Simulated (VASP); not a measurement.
Here is a VASP 6.6.1 calculation.

File POSCAR:

```
H3C4S4N
1.0
    9.1850580000      0.0000000000      0.0000000000
    0.0000000000      9.1850580000      0.0000000000
    0.0000000000      0.0000000000      9.1850580000
C N H S
12 3 9 12
Direct
    0.0972775567      0.5123538686      0.8230868003
    0.1256823855      0.3661163599      0.8750842945
    0.4413907893      1.0265694566      0.6846663353
    0.3636993909      0.8916002490      0.7047859687
    0.7335936256      0.2335858957      0.8932442234
    0.6218033680      0.2210764483      1.0059163481
    0.8376212758      0.7085965053      0.2093073337
    0.3897743487      0.5049832021      0.3463015694
    0.1871300105      0.8564562140      0.2732372512
    0.8566304100      0.8468427744      0.7174913866
    0.4892184676      0.5087284152      0.8457213879
    0.8688785634      0.2216861342      0.3547718479
    0.1431564177      0.2478699645      0.9116436717
    0.3073252232      0.7838927092      0.7390590239
    0.5358376616      0.2024265933      1.0972603548
   -0.0152748083      0.5434805093      0.8622591169
    0.1826989008      0.5877153960      0.8649047181
    0.1055409775      0.5102852916      0.7010516428
    0.3873573798      1.1141029267      0.7433159377
    0.5564036721      1.0264170351      0.7168599262
    0.4380048553      1.0565964853      0.5723752643
    0.7047206452      0.3105913975      0.8089769275
    0.8417802043      0.2528672111      0.9496075038
    0.7301859172      0.1234613870      0.8420197238
    0.7540289893      0.8534622209      0.1884038185
    0.9195695879      0.5657013815      0.2273475029
    0.2577991342      0.4039168833      0.3496657288
    0.5196700990      0.6195497078      0.3589307765
    0.1297977650      0.8665486925      0.4295454639
    0.2449957311      0.8420850473      0.1192589094
    0.9955190267      0.9171199572      0.7843390864
    0.7242088183      0.7587431674      0.6532348516
    0.5287174017      0.5979929577      0.9830749027
    0.4622943045      0.4032092122      0.7150199814
    0.9726666941      0.2005648740      0.2240486669
    0.7611710236      0.2402706657      0.4829147513
```

File INCAR.step1:

```
PREC = Accurate
ENCUT = 1080
ISMEAR = -1
SIGMA = 0.02
LREAL = Auto
LASPH = T
NELM = 120
NBANDS = 96
GGA = PE
ALGO = Normal
EDIFF = 1E-5
LWAVE = T
LCHARG = F
GGA_COMPAT = F
```

Contents of INCAR.step2:

```
PREC = Accurate
ENCUT = 1080
EDIFF = 1E-6
ISMEAR = -1
SIGMA = 0.02
LREAL = Auto
LASPH = T
NELM = 120
ALGO = Normal
ISIF = 2
LWAVE = F
LCHARG = T
METAGGA = R2SCAN
LMIXTAU = T
IVDW = 12
VDW_S6 = 1.0
VDW_S8 = 0.78981345
VDW_A1 = 0.49484001
VDW_A2 = 5.73083694
LELF = T
LVHAR = T
NBANDS = 96
ISTART = 1
GGA_COMPAT = F
```

The input KPOINTS:

```
regular mesh
0
Gamma
  1 1 1
```

Potentials or basis: VASP PAW PBE potentials, release 64 (C_h, N_h, H_h, S).

Launch:

```bash
$ cat potpaw_PBE.64/C_h/POTCAR potpaw_PBE.64/N_h/POTCAR potpaw_PBE.64/H_h/POTCAR potpaw_PBE.64/S/POTCAR > POTCAR
$ cp INCAR.step1 INCAR
$ mpirun -np 1 vasp_gam > vasp.out
$ cp INCAR.step2 INCAR
$ mpirun -np 1 vasp_gam > vasp.out
```

(1) What does it give for the pressure?

(2) Predict the band gap on the k mesh.

(3) Estimate the largest force.

Answers

(1) -0.5 GPa.

(2) 3.54 eV.

(3) 2.840 eV/Å.

Caveat: the k points lie up to 0.68 Å⁻¹ apart; the PAW data sets were made with another functional, which shifts forces and pressure a little.

Timing: the r2SCAN+D3(BJ) single point behind this (36 atoms in its input) took 22 min on one MPI rank of Intel Xeon Platinum 8488C (Sapphire Rapids). The host was shared with other jobs.
